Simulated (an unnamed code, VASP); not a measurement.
**Two plane-wave programs on Sn15O32**

```
Sn O
1.0
     6.00021   -2.00007   -5.12368
    -2.00007    6.00021   -5.12368
     8.00027    8.00027    0.00000
Sn O
15 32
Direct
  0.12176 0.37848 0.24958
  0.37682 0.13152 0.50026
  0.88147 0.62545 0.49853
  0.12961 0.37035 0.74994
  0.62632 0.87386 0.74955
  0.87417 0.61852 0.00156
  0.36904 0.12313 0.99959
  0.98725 0.99038 0.00458
  0.49897 0.49714 0.99891
  0.74309 0.23973 0.25359
  0.25994 0.75687 0.24632
  0.50957 0.51342 0.49537
  0.00341 0.00110 0.50026
  0.25028 0.75175 0.74935
  0.74852 0.24929 0.75030
  0.20211 0.20982 0.39877
  0.70956 0.71883 0.39367
  0.95863 0.44827 0.64660
  0.45853 0.95172 0.64556
  0.70541 0.69937 0.89736
  0.20800 0.18634 0.89118
  0.45986 0.95622 0.14264
  0.93951 0.45998 0.15922
  0.36170 0.60480 0.38087
  0.92254 0.16602 0.35056
  0.16818 0.93109 0.60739
  0.67606 0.42223 0.59916
  0.91617 0.16993 0.85462
  0.42110 0.67156 0.85179
  0.67318 0.40853 0.09692
  0.15605 0.92258 0.11174
  0.78146 0.79077 0.10627
  0.29037 0.29845 0.10033
  0.54365 0.04027 0.35742
  0.04009 0.55979 0.34100
  0.31365 0.29290 0.60831
  0.80072 0.79515 0.60175
  0.05153 0.54113 0.85344
  0.54870 0.04076 0.85445
  0.89172 0.14281 0.11473
  0.33226 0.57964 0.14703
  0.57943 0.34284 0.38949
  0.09312 0.82459 0.40450
  0.32835 0.58553 0.64373
  0.82743 0.08028 0.64618
  0.07871 0.82266 0.90191
  0.57060 0.33061 0.89332
```

Alike in both runs: task single point; functional PBE; k mesh 2 × 2 × 1; occupations gaussian, width 0.05 eV; collinear spin.

```csv
,VASP,unnamed code
version,VASP 6.6.1,unnamed code
potentials or method,"VASP PAW PBE potentials, release 64 (Sn_d, O)","scalar-relativistic, plane waves, PAW"
plane-wave cutoff (eV),520,420
valence electrons in the cell,402,402
```

|  | VASP | unnamed code | unnamed code less VASP |
| --- | --- | --- | --- |
| gap on the k mesh at the Fermi level (eV) | 0.03 | 0.03 | -0.001 |
| rms of the force components (eV/Å) | 0.017 | 0.005 | -0.0117 |
| net moment per atom (μB) | 0.09 | 0.09 | 0.000 |
| size of the moment on the site where the two differ most (μB) | 0.43 | 0.48 | +0.042 |

Site moments also hang on the region over which each program counts them. Atom by atom the forces differ by 0.016 eV/Å (rms over components).

How long it took:

|  | VASP | unnamed code |
| --- | --- | --- |
| wall time | not given | 170 s |
| run on | 1 MPI rank | 4 threads |
| processor | Intel Xeon Platinum 8481C (Sapphire Rapids) | Intel Xeon Platinum 8375C (Ice Lake) |
| GPUs | 1 NVIDIA H100 GPU | none |
| launch command | `mpirun -np 1 vasp_std > vasp.out` | `dft run input.yaml --threads 4 --pin off --max-ram 10240MiB --backend cpu --events-out ev --progress --plain --runs-dir out` |

Each time is that of a single run on a host shared with other jobs, which can slow it. A run may also have computed things that aren't shown. The unnamed code was a development build. These times show the scale of the cost.
